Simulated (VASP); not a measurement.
WC: single point with r2SCAN

The system is WC.

```
W C
1.0
     2.86841    0.00000    0.00000
    -1.43421    2.48412    0.00000
     0.00000    0.00000    2.85134
W C
1 1
Direct
  0.00000 0.00000 0.00000
  0.66667 0.33333 0.50000
```

This cell differs from its parent crystal: biaxial strain in the a-b plane: -1.5 %, then relaxed in part.

```
Program                : VASP 6.6.1
Task                   : single point
Functional             : r2SCAN
Potentials or basis    : VASP PAW PBE potentials, release 64 (W_sv, C)
Cutoff                 : 520 eV
k mesh                 : 24 × 24 × 18
Occupations            : gaussian, width 0.1 eV
Spin                   : no spin polarisation
Dipole correction      : no
Further INCAR settings : ALGO = Normal; EDIFF = 1e-07; NBANDS = 16
```

* Pressure: 11.9 GPa
* Band gap on the k mesh: zero (bands 9 and 10 overlap by 1.25 eV)

Stress tensor (GPa, compression positive):
```
16.76  0.00  0.00
 0.00 16.76  0.00
 0.00  0.00  2.32
```

Levels at points of the mesh, in eV from the Fermi level:
| k point | band 5 | band 6 | band 7 | band 8 | band 9 | band 10 | band 11 | band 12 | band 13 | band 14 |
| --- | --- | --- | --- | --- | --- | --- | --- | --- | --- | --- |
| (0.00, 0.00, 0.00) | -15.39 | -4.63 | -3.42 | -3.42 | -0.07 | 3.50 | 3.50 | 6.02 | 6.02 | 7.15 |
| (0.50, 0.00, 0.00) | -11.84 | -7.39 | -4.06 | -3.79 | -0.37 | 2.50 | 5.02 | 5.49 | 7.33 | 10.16 |
| (0.00, 0.00, 0.50) | -11.25 | -9.17 | -1.95 | -1.95 | -0.61 | -0.61 | 3.58 | 5.02 | 5.02 | 10.68 |
| (0.50, 0.00, 0.50) | -12.14 | -6.86 | -4.47 | -4.44 | 0.24 | 4.89 | 5.54 | 7.19 | 9.91 | 11.04 |

Wall time 5.8 min on 1 thread of AMD EPYC 9R45 96-Core Processor (Zen 5), on a shared host, peak memory 0.28 GiB.

Caveat: the cell differs from its parent crystal (biaxial strain in the a-b plane: -1.5 %, then relaxed in part); the stress differs along the axes, from 2 to 17 GPa; the PAW data sets were made with another functional, which shifts forces and pressure a little; spin-orbit coupling is left out, which moves the levels of the heavy elements.
